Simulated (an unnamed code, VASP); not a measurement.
**One calculation of YN, two programs**

Contents of INCAR:

```
SYSTEM = YN
  PREC = Accurate
  ENCUT = 600
  EDIFF = 1E-6
  ISMEAR = -1
  SIGMA = 0.02
  LREAL = .False.
  LASPH = .True.
  NELM = 120
  ALGO = Normal
  ISIF = 2
  LWAVE = .False.
  LCHARG = .False.
  GGA = PE
  NBANDS = 15
  GGA_COMPAT = .False.
```

The input KPOINTS:

```
Automatic mesh
0
Gamma
  8 8 8
  0 0 0
```

The input POSCAR:

```
YN
1.0
    0.0000000000      2.6337218759      2.6337218759
    2.5773602277      0.0000000000      2.6337218759
    2.5773602277      2.6337218759      0.0000000000
Y N
1 1
Direct
    0.0000000000      0.0000000000      0.0000000000
    0.2500000000      0.2500000000      0.2500000000
```

Input for the unnamed code:

```yaml
crystal:
  lattice:
    - [0.0, 2.6337218759, 2.6337218759]
    - [2.5773602277, 0.0, 2.6337218759]
    - [2.5773602277, 2.6337218759, 0.0]
  atoms:
    - { symbol: "Y", position: [0.0, 0.0, 0.0] }
    - { symbol: "N", position: [0.25, 0.25, 0.25] }
kpoints:
  mp_grid: { grid: [8, 8, 8] }
  band_path:
    path:
      - [0.0, 0.0, 0.0]
      - [-0.5, -0.5, 0.0]
      - [-0.375, -0.375, 0.25]
      - [-0.375, 0.0, 0.375]
      - [0.0, 0.0, 0.5]
      - [-0.5, -0.25, 0.25]
    npoints: 1
hamiltonian:
  xc: pbe
scf:
  occupations: { method: fermi_dirac, width: 0.02 }
  n_extra_bands: 4
output:
  forces: true
  stress: true
  eigenvalues: true
```

Change from the starting cell: uniaxial_x strain -2.1%.

Alike in both runs: task single point; functional PBE; k mesh 8 × 8 × 8; occupations fermi-dirac, width 0.02 eV; no spin polarisation.

|  | VASP | unnamed code |
| --- | --- | --- |
| version | VASP 6.6.1 | unnamed code |
| potentials or method | VASP PAW PBE potentials, release 64 (Y_sv, N) | plane waves, PAW |
| plane-wave cutoff (eV) | 600 | 420 |
| valence electrons in the cell | 16 | 16 |

The unnamed code gave:

```
gap on the k mesh at the Fermi level (eV)                     : 2.09
pressure (GPa)                                                : 3.3
traceless stress, the component that is largest in VASP (GPa) : 0.34
```

Estimate VASP's values.

gap on the k mesh at the Fermi level (eV): 2.07; pressure (GPa): 3.0; traceless stress, the component that is largest in VASP (GPa): 0.34.
